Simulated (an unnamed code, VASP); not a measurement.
# C: VASP beside the unnamed code

```
CELL_PARAMETERS angstrom
1.22803 -2.12637 0.00000
1.22803 2.12637 0.00000
0.00000 0.00000 7.12031
ATOMIC_POSITIONS crystal
C 0.58332 0.41668 0.74994
C 0.08332 0.91668 0.25006
C 0.41668 0.58332 0.25006
C 0.91668 0.08332 0.74994
```

Alike in both runs: functional r2SCAN; k mesh 21 × 21 × 6; occupations gaussian, width 0.1 eV; no spin polarisation.

The unnamed code relaxed the structure, and its values are those at the end. VASP's run is a single point on that final structure, the one shown.

|  | VASP | unnamed code |
| --- | --- | --- |
| version | VASP 6.6.1 | unnamed code |
| potentials or method | VASP PAW PBE potentials, release 64 (C) | scalar-relativistic, plane waves, PAW |
| plane-wave cutoff (eV) | 660 | 500 |
| valence electrons in the cell | 16 | 16 |

The unnamed code gave:

```
gap on the k mesh at the Fermi level (eV) : none
pressure (GPa)                            : 0.0
```

**Question.** Estimate VASP's values.

**Answer.** gap on the k mesh at the Fermi level (eV): none; pressure (GPa): 0.1.

VASP's potentials were made for PBE, not for r2SCAN. A gap of «none» marks a metal or a gap that the smearing closes.

Cost of the runs:

- unnamed code: 204 s of wall time on 2 threads of an AMD EPYC (Zen 3), started by `dft run input.yaml --threads 2 --pin off --max-ram 5120MiB --backend cpu --events-out ev --progress --plain --runs-dir out`.

Each run was timed once on a shared host, so it is rough. The unnamed code's time covers its whole relaxation, of 6 steps. The unnamed code was a development build.
